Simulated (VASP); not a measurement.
# Ir (Im-3m) in VASP: further runs

Runs on Ir. Level: PBE. Tasks: relaxation of cell and atoms, single point.

All numbers are computed with VASP 6.6.1; they aren't measurements. Logs are shortened: lines on timing, memory, paths and dates and some standing lists are left out, and cuts for length are marked.

## 1. The cell of the first run

The structure is cubic, space group Im-3m (No. 229). Conventional cell: a = 3.111 Å, b = 3.111 Å, c = 3.111 Å, α = 90.00°, β = 90.00°, γ = 90.00°. Within 3.6 Å of Ir (site symmetry m-3m) lie 14 Ir at 2.69 to 3.11 Å.

This isn't the form of Ir at room conditions, which is fcc.

## 2. Relaxation of cell and atoms, PBE

The input, INCAR:

```
SYSTEM = Ir
PREC     = Accurate       ! precision mode
ENCUT    = 500            ! plane-wave cutoff, eV
EDIFF    = 1E-7           ! SCF threshold, eV
ISMEAR   = 0              ! smearing method
SIGMA    = 0.1            ! smearing width, eV
LREAL    = .False.        ! projectors in reciprocal space
LASPH    = .True.         ! aspherical terms in the spheres
NELM     = 120            ! most SCF steps
ALGO     = Normal         ! electronic algorithm
ISIF     = 3              ! what is computed and relaxed
LWAVE    = .False.        ! write WAVECAR
LCHARG   = .False.        ! write CHGCAR
GGA      = PE             ! functional
IBRION   = 2              ! ionic algorithm
NSW      = 100            ! ionic steps
EDIFFG   = -0.002         ! ionic threshold
GGA_COMPAT= .False.      
NELMIN   = 4
```

The input, KPOINTS:

```
Automatic mesh
0
Gamma
  18 18 18
  0 0 0
```

The input, POSCAR:

```
Ir
1.0
   -1.5553037513      1.5553037513      1.5553037513
    1.5553037513     -1.5553037513      1.5553037513
    1.5553037513      1.5553037513     -1.5553037513
Ir
1
Direct
    0.0000000000      0.0000000000      0.0000000000
```

Potentials or basis: VASP PAW PBE potentials, release 64 (Ir).

The run is started by

```bash
$ cat potpaw_PBE.64/Ir/POTCAR > POTCAR
$ mpirun -np 1 vasp_std > vasp.out
```

OUTCAR:

```text
SYSTEM = Ir
   PREC = Accurate
   ENCUT = 500
   EDIFF = 1E-7
   ISMEAR = 0
   LREAL = .False.
   LASPH = .True.
   NELM = 120
   ISIF = 3
   GGA = PE
   IBRION = 2
   NSW = 100
   EDIFFG = -0.002
   NELMIN = 4

 ion  position               nearest neighbor table
   1  0.000  0.000  0.000-

  LATTYP: Found a body centered cubic cell.
 ALAT       =     3.1106075026

  Lattice vectors:

 A1 = (  -1.5553037513,   1.5553037513,   1.5553037513)
 A2 = (   1.5553037513,  -1.5553037513,   1.5553037513)
 A3 = (   1.5553037513,   1.5553037513,  -1.5553037513)

Analysis of symmetry for initial positions (statically):
=====================================================================
 Subroutine PRICEL returns:
 Original cell was already a primitive cell.

 Routine SETGRP: Setting up the symmetry group for a
 body centered cubic supercell.

 Subroutine GETGRP returns: Found 48 space group operations
 (whereof 48 operations were pure point group operations)
 out of a pool of 48 trial point group operations.

The static configuration has the point symmetry O_h .

Analysis of symmetry for dynamics (positions and initial velocities):
=====================================================================
 Subroutine PRICEL returns:
 Original cell was already a primitive cell.

 Routine SETGRP: Setting up the symmetry group for a
 body centered cubic supercell.

 Subroutine GETGRP returns: Found 48 space group operations
 (whereof 48 operations were pure point group operations)
 out of a pool of 48 trial point group operations.

The dynamic configuration has the point symmetry O_h .

 Subroutine INISYM returns: Found 48 space group operations
 (whereof 48 operations are pure point group operations),
 and found     1 'primitive' translations

----------------------------------------------------------------------------------------

                                     Primitive cell

  volume of cell :      15.0489

  direct lattice vectors                    reciprocal lattice vectors
    -1.555303751  1.555303751  1.555303751     0.000000000  0.321480611  0.321480611
     1.555303751 -1.555303751  1.555303751     0.321480611  0.000000000  0.321480611
     1.555303751  1.555303751 -1.555303751     0.321480611  0.321480611  0.000000000

  length of vectors
     2.693865118  2.693865118  2.693865118     0.454642240  0.454642240  0.454642240

  position of ions in fractional coordinates (direct lattice)
     0.000000000  0.000000000  0.000000000

  ion indices of the primitive-cell ions
   primitive index   ion index
                 1           1

----------------------------------------------------------------------------------------

 KPOINTS: Automatic mesh

Automatic generation of k-mesh.
 Grid dimensions read from file:
 generate k-points for:   18   18   18

 Generating k-lattice:

  Cartesian coordinates                     Fractional coordinates (reciprocal lattice)
     0.000000000  0.017860034  0.017860034     0.055555556  0.000000000  0.000000000
     0.017860034  0.000000000  0.017860034     0.000000000  0.055555556  0.000000000
     0.017860034  0.017860034  0.000000000     0.000000000  0.000000000  0.055555556

  Length of vectors
     0.025257902  0.025257902  0.025257902

  Shift w.r.t. Gamma in fractional coordinates (k-lattice)
     0.000000000  0.000000000  0.000000000

 Subroutine IBZKPT returns following result:
 ===========================================

 Found    195 irreducible k-points:

 Following reciprocal coordinates:
            Coordinates               Weight
  0.000000  0.000000  0.000000      1.000000
  0.055556  0.000000  0.000000     12.000000
  0.111111  0.000000  0.000000     12.000000
  0.166667  0.000000  0.000000     12.000000
  0.222222  0.000000  0.000000     12.000000
  0.277778  0.000000  0.000000     12.000000
[... 16 lines left out ...]
  0.333333  0.111111 -0.000000     48.000000
  0.388889  0.111111  0.000000     48.000000
 [... further k-points ...]
   k-points           NKPTS =    195   k-points in BZ     NKDIM =    195   number of bands    NBANDS=      8
   number of dos      NEDOS =    301   number of ions     NIONS =      1
   total plane-waves  NPLWV =   8000
   dimension x,y,z NGX =    20 NGY =   20 NGZ =   20
   dimension x,y,z NGXF=    40 NGYF=   40 NGZF=   40
   ions per type =               1
   NGX,Y,Z   is equivalent  to a cutoff of  12.34, 12.34, 12.34 a.u.
   NGXF,Y,Z  is equivalent  to a cutoff of  24.69, 24.69, 24.69 a.u.
 SYSTEM =  Ir
   PREC   = accura    normal or accurate (medium, high low for compatibility)
   ISTART =      0    job   : 0-new  1-cont  2-samecut
   ICHARG =      2    charge: 1-file 2-atom 10-const
   ISPIN  =      1    spin polarized calculation?
   LNONCOLLINEAR =      F non collinear calculations
   LSORBIT =      F    spin-orbit coupling
   LASPH  =      T    aspherical Exc in radial PAW
   ENCUT  =  500.0 eV  36.75 Ry    6.06 a.u.   4.91  4.91  4.91*2*pi/ulx,y,z
   NELM   =    120;   NELMIN=  4; NELMDL= -5     # of ELM steps
   EDIFF  = 0.1E-06   stopping-criterion for ELM
   LREAL  =      F    real-space projection
   EDIFFG = -.2E-02   stopping-criterion for IOM
   NSW    =    100    number of steps for IOM
   IBRION =      2    ionic relax: 0-MD 1-quasi-New 2-CG
   NFREE  =      1    steps in history (QN), initial steepest desc. (CG)
   ISIF   =      3    stress and relaxation
   ISYM   =      2    0-nonsym 1-usesym 2-fastsym
   POTIM  = 0.5000    time-step for ionic-motion
   TEBEG  =    0.0;   TEEND  =   0.0 temperature during run
   PSTRESS=    0.0 pullay stress
   NELECT =       9.0000    total number of electrons
   NUPDOWN=      -1.0000    fix difference up-down
   EMIN   =  10.00;   EMAX   =-10.00  energy-range for DOS
   EFERMI =   0.00;   METHOD = LEGACY
   ISMEAR =     0;   SIGMA  =   0.10  broadening in eV -4-tet -1-fermi 0-gaus
   EFERMI_NEDOS =   21; number of points for ismear=-14 and -15
   IALGO  =     38    algorithm
   IMIX   =      4    mixing-type and parameters
     AMIX     =   0.40;   BMIX     =  1.00
     AMIX_MAG =   1.60;   BMIX_MAG =  1.00
  volume/ion in A,a.u.               =      15.05       101.56
  Fermi-wavevector in a.u.,A,eV,Ry     =   1.379284  2.606469 25.884065  1.902425
  Thomas-Fermi vector in A             =   2.504268
   LORBIT       =      0    0 simple, 1 ext, 2 COOP (PROOUT), +10 PAW based schemes
   GGA     = PE    functional components
   LHFCALC =     F    Hartree Fock is set to
   AEXX    =    0.0000 exact exchange contribution
   IVDW    =     0    specifies the selected vdW correction
   LEPSILON=     F    determine dielectric tensor
   LRPA    =     F    only Hartree local field effects (RPA)
 conjugate gradient relaxation of ions
 non-spin polarized calculation
 Gauss-broadening in eV      SIGMA  =   0.10
  energy-cutoff  :      500.00
  volume of cell :       15.05
 maximum number of plane-waves:       394
   NGX =  9   NGY =  9   NGZ =  9

--------------------------------------- Ionic step        1  -------------------------------------------

 number of electron       9.0000002 magnetization

 Free energy of the ion-electron system (eV)
  ---------------------------------------------------
  ext. energy  EPLUGINS =         0.00000000
  ---------------------------------------------------
  free energy    TOTEN  =        -8.21488063 eV

  energy without entropy =       -8.19733018  energy(sigma->0) =       -8.20610540

------------------------ aborting loop because EDIFF is reached ----------------------------------------

  FORCE on cell =-STRESS in cart. coord.  units (eV):
  Direction    XX          YY          ZZ          XY          YZ          ZX
  --------------------------------------------------------------------------------------
  -------------------------------------------------------------------------------------
  Total        0.0455193      0.0455193      0.0455193      0.0000000      0.0000000      0.0000000
  in kB        4.8461938      4.8461938      4.8461938      0.0000000      0.0000000      0.0000000
  external PRESSURE =       4.8461938 kB  Pullay stress =       0.0000000 kB
[... 55 lines left out ...]
  energy  without entropy=       -8.1968699539  energy(sigma->0) =       -8.20570623

--------------------------------------- Ionic step        3  -------------------------------------------

 number of electron       9.0000002 magnetization

 Free energy of the ion-electron system (eV)
  ---------------------------------------------------
  ext. energy  EPLUGINS =         0.00000000
  ---------------------------------------------------
  free energy    TOTEN  =        -8.21491372 eV

  energy without entropy =       -8.19733466  energy(sigma->0) =       -8.20612419

 E-fermi :   9.1184     XC(G=0): -13.5945

 val. band max:        9.1141975564   @ k =  -0.2222   0.2778   0.0556
 cond. band min:       9.1186251749   @ k =   0.3889   0.1111   0.1111
 fundamental gap:      0.0044276185
 Fermi energy:         9.1183681772

 k-point     1 :       0.0000    0.0000    0.0000
  band No.  band energies     occupation
      1      -1.0983      2.00000
      2       5.7282      2.00000
      3       5.7282      2.00000
      4       5.7282      2.00000
      5       8.6233      2.00000
      6       8.6233      2.00000
      7      26.0523      0.00000
      8      26.0523      0.00000
[... 243 lines left out ...]
 k-point    24 :       0.3889    0.1111    0.0000
  band No.  band energies     occupation
      1       2.3771      2.00000
      2       4.1464      2.00000
      3       7.2194      2.00000
      4       8.4129      2.00000
      5       9.4462      0.00000
      6      12.1097      0.00000
      7      17.2096      0.00000
      8      22.5533      0.00000

 [... further k-points ...]

------------------------ aborting loop because EDIFF is reached ----------------------------------------

  FORCE on cell =-STRESS in cart. coord.  units (eV):
  Direction    XX          YY          ZZ          XY          YZ          ZX
  --------------------------------------------------------------------------------------
  -------------------------------------------------------------------------------------
  Total        0.0003391      0.0003391      0.0003391      0.0000000     -0.0000000      0.0000000
  in kB        0.0360496      0.0360496      0.0360496      0.0000000     -0.0000000      0.0000000
  external PRESSURE =       0.0360496 kB  Pullay stress =       0.0000000 kB
[... 16 lines left out ...]
  FREE ENERGIE OF THE ION-ELECTRON SYSTEM (eV)
  ---------------------------------------------------
  free  energy   TOTEN  =        -8.2149137205 eV

  energy  without entropy=       -8.1973346646  energy(sigma->0) =       -8.20612419

 reached required accuracy - stopping structural energy minimisation
```

Run time: 35 s. Hardware: 1 thread of Intel Xeon (Emerald Rapids), shared host; peak memory 0.15 GiB.

Results:

- Free energy: -8.2149 eV
- Relaxed volume: 15.07 Å³/atom
- Relaxed cell: a = 2.695 Å, b = 2.695 Å, c = 2.695 Å, α = 109.47°, β = 109.47°, γ = 109.47°
- Space group after relaxing (to 0.1 Å): Im-3m (No. 229)
- Energy gained by relaxing: 0.0 meV/atom
- Ionic steps: 3
- Pressure after relaxing: 0.0 GPa
- Band gap on the k mesh: zero (an odd number of electrons rules out a gap without spin polarisation)

Final structure:
```
CELL_PARAMETERS angstrom
-1.55609 1.55609 1.55609
1.55609 -1.55609 1.55609
1.55609 1.55609 -1.55609
ATOMIC_POSITIONS crystal
Ir 0.00000 0.00000 0.00000
```

Caveat: spin-orbit coupling is left out, which moves the levels of the heavy elements.

## 3. Single point, PBE

The input, INCAR:

```
PREC = Accurate
ENCUT = 500
EDIFF = 1E-6
ISMEAR = 0
SIGMA = 0.1
LREAL = F
LASPH = T
NELM = 120
ALGO = Normal
ISIF = 2
LWAVE = F
LCHARG = F
GGA = PE
NBANDS = 10
GGA_COMPAT = F
```

The input, KPOINTS:

```
regular mesh
0
Gamma
  10 10 10
```

POSCAR is that of step 2.

Potentials or basis: VASP PAW PBE potentials, release 64 (Ir).

The run is started by

```bash
$ cat potpaw_PBE.64/Ir/POTCAR > POTCAR
$ mpirun -np 1 vasp_std > vasp.out
```

OUTCAR:

```text
PREC = Accurate
   ENCUT = 500
   EDIFF = 1E-6
   ISMEAR = 0
   LREAL = F
   LASPH = T
   NELM = 120
   ISIF = 2
   GGA = PE

 ion  position               nearest neighbor table
   1  0.000  0.000  0.000-

  LATTYP: Found a body centered cubic cell.
 ALAT       =     3.1106075026

  Lattice vectors:

 A1 = (  -1.5553037513,   1.5553037513,   1.5553037513)
 A2 = (   1.5553037513,  -1.5553037513,   1.5553037513)
 A3 = (   1.5553037513,   1.5553037513,  -1.5553037513)

Analysis of symmetry for initial positions (statically):
=====================================================================
 Subroutine PRICEL returns:
 Original cell was already a primitive cell.

 Routine SETGRP: Setting up the symmetry group for a
 body centered cubic supercell.

 Subroutine GETGRP returns: Found 48 space group operations
 (whereof 48 operations were pure point group operations)
 out of a pool of 48 trial point group operations.

The static configuration has the point symmetry O_h .

Analysis of symmetry for dynamics (positions and initial velocities):
=====================================================================
 Subroutine PRICEL returns:
 Original cell was already a primitive cell.

 Routine SETGRP: Setting up the symmetry group for a
 body centered cubic supercell.

 Subroutine GETGRP returns: Found 48 space group operations
 (whereof 48 operations were pure point group operations)
 out of a pool of 48 trial point group operations.

The dynamic configuration has the point symmetry O_h .

 Subroutine INISYM returns: Found 48 space group operations
 (whereof 48 operations are pure point group operations),
 and found     1 'primitive' translations

----------------------------------------------------------------------------------------

                                     Primitive cell
[... 111 lines left out ...]
  Fermi-wavevector in a.u.,A,eV,Ry     =   1.379284  2.606469 25.884065  1.902425
  Thomas-Fermi vector in A             =   2.504268
   LORBIT       =      0    0 simple, 1 ext, 2 COOP (PROOUT), +10 PAW based schemes
   GGA     = PE    functional components
   LHFCALC =     F    Hartree Fock is set to
   AEXX    =    0.0000 exact exchange contribution
   IVDW    =     0    specifies the selected vdW correction
   LEPSILON=     F    determine dielectric tensor
   LRPA    =     F    only Hartree local field effects (RPA)
 non-spin polarized calculation
 Gauss-broadening in eV      SIGMA  =   0.10
  energy-cutoff  :      500.00
  volume of cell :       15.05
 maximum number of plane-waves:       394
   NGX =  9   NGY =  9   NGZ =  9

 number of electron       9.0000002 magnetization

 Free energy of the ion-electron system (eV)
  ---------------------------------------------------
  ext. energy  EPLUGINS =         0.00000000
  ---------------------------------------------------
  free energy    TOTEN  =        -8.22950499 eV

  energy without entropy =       -8.21277783  energy(sigma->0) =       -8.22114141

 E-fermi :   9.1531     XC(G=0): -13.6024

 val. band max:        9.1470361824   @ k =   0.5000   0.0000   0.0000
 cond. band min:       9.1579989162   @ k =  -0.2000   0.2000   0.1000
 fundamental gap:      0.0109627337
 Fermi energy:         9.1530676669

 k-point     1 :       0.0000    0.0000    0.0000
  band No.  band energies     occupation
      1      -1.0892      2.00000
      2       5.7451      2.00000
      3       5.7451      2.00000
      4       5.7451      2.00000
      5       8.6508      2.00000
      6       8.6508      2.00000
      7      26.0773      0.00000
      8      26.0773      0.00000
      9      26.0773      0.00000
     10      36.5651      0.00000
[... 287 lines left out ...]
 k-point    24 :      -0.3000    0.3000    0.1000
  band No.  band energies     occupation
      1       2.0901      2.00000
      2       4.9267      2.00000
      3       5.6445      2.00000
      4       7.6309      2.00000
      5       8.7248      2.00000
      6       9.3411      0.00783
      7      22.5188      0.00000
      8      25.1424      0.00000
      9      28.7439      0.00000
     10      31.6816      0.00000

 [... further k-points ...]

------------------------ aborting loop because EDIFF is reached ----------------------------------------

  FORCE on cell =-STRESS in cart. coord.  units (eV):
  Direction    XX          YY          ZZ          XY          YZ          ZX
  --------------------------------------------------------------------------------------
  -------------------------------------------------------------------------------------
  Total        0.0312974      0.0312974      0.0312974      0.0000000      0.0000000     -0.0000000
  in kB        3.3320635      3.3320635      3.3320635      0.0000000      0.0000000     -0.0000000
  external PRESSURE =       3.3320635 kB  Pullay stress =       0.0000000 kB

 VOLUME and BASIS-vectors are now :
 -----------------------------------------------------------------------------
  energy-cutoff  :      500.00
  volume of cell :       15.05
      direct lattice vectors                 reciprocal lattice vectors
    -1.555303751  1.555303751  1.555303751     0.000000000  0.321480611  0.321480611
     1.555303751 -1.555303751  1.555303751     0.321480611  0.000000000  0.321480611
     1.555303751  1.555303751 -1.555303751     0.321480611  0.321480611  0.000000000

 POSITION                                       TOTAL-FORCE (eV/Angst)
 -----------------------------------------------------------------------------------
      0.00000      0.00000      0.00000        -0.000000      0.000000      0.000000
 -----------------------------------------------------------------------------------
    total drift:                                0.000000      0.000000      0.000000

  FREE ENERGIE OF THE ION-ELECTRON SYSTEM (eV)
  ---------------------------------------------------
  free  energy   TOTEN  =        -8.2295049926 eV

  energy  without entropy=       -8.2127778273  energy(sigma->0) =       -8.22114141
```

stdout:

```text
POSCAR found type information on POSCAR Ir
 POSCAR found :  1 types and       1 ions
 scaLAPACK will be used
 LDA part: xc-table for (Slater+PW92), standard interpolation
 POSCAR, INCAR and KPOINTS ok, starting setup
 FFT: planning ... GRIDC
 FFT: planning ... GRID_SOFT
 FFT: planning ... GRID
 WAVECAR not read
 entering main loop
```

Run time: 7.9 s. Hardware: 1 thread of Intel Xeon 8481C, shared host; peak memory 0.13 GiB.

Results:

```yaml
Free_energy: -8.2295 eV
Pressure: 0.3 GPa
Band_gap_on_the_k_mesh: zero (an odd number of electrons rules out a gap without spin polarisation)
```

Caveat: spin-orbit coupling is left out, which moves the levels of the heavy elements.
